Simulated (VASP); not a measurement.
A run of VASP 6.6.1 is set up as follows.

INCAR

```
PREC     = Accurate       # precision mode
ENCUT    = 500            # plane-wave cutoff, eV
EDIFF    = 1E-7           # SCF threshold, eV
ISMEAR   = 0              # smearing method
SIGMA    = 0.1            # smearing width, eV
LREAL    = False          # projectors in reciprocal space
LASPH    = True           # aspherical terms in the spheres
NELM     = 120            # most SCF steps
ALGO     = Normal         # electronic algorithm
ISIF     = 3              # what is computed and relaxed
LWAVE    = False          # write WAVECAR
LCHARG   = False          # write CHGCAR
GGA      = PS             # functional
IVDW     = 13             # dispersion correction
IBRION   = 2              # ionic algorithm
NSW      = 70             # ionic steps
EDIFFG   = -0.004         # ionic threshold
PSTRESS  = 30.0         
GGA_COMPAT= False        
NELMIN   = 4
```

KPOINTS

```
regular mesh
0
Gamma
  18 18 18
```

The input POSCAR:

```
P
1.0
    2.3611905547      0.0000000000      0.0000000000
    0.0000000000      2.3611905547      0.0000000000
    0.0000000000      0.0000000000      2.3611905547
P
1
Direct
    0.0000000000      0.0000000000      0.0000000000
```

Potentials or basis: VASP PAW PBE potentials, release 64 (P).

Run with:

```bash
$ cat potpaw_PBE.64/P/POTCAR > POTCAR
$ mpirun -np 1 vasp_std > vasp.out
```

Task: Estimate the space group after relaxing (to 0.1 Å).

Result: Pm-3m (No. 221).

Task: What does it give for the relaxed volume?

Result: 13.55 Å³/atom.

Final structure:
```
CELL_PARAMETERS angstrom
2.38411 0.00000 0.00000
0.00000 2.38411 0.00000
0.00000 0.00000 2.38411
ATOMIC_POSITIONS crystal
P 0.00000 0.00000 0.00000
```

Caveat: the cell is relaxed towards a set pressure, so the run minimises the enthalpy, not the energy; the PAW data sets were made with another functional, which shifts forces and pressure a little; an odd number of electrons without spin polarisation forces a metal; a magnetic or distorted state may lie lower.

Cost: the PBEsol+D4 cell relaxation behind this took 38 s (wall time) on one MPI rank of Intel Xeon 8481C. The host was shared, so the time is rough.
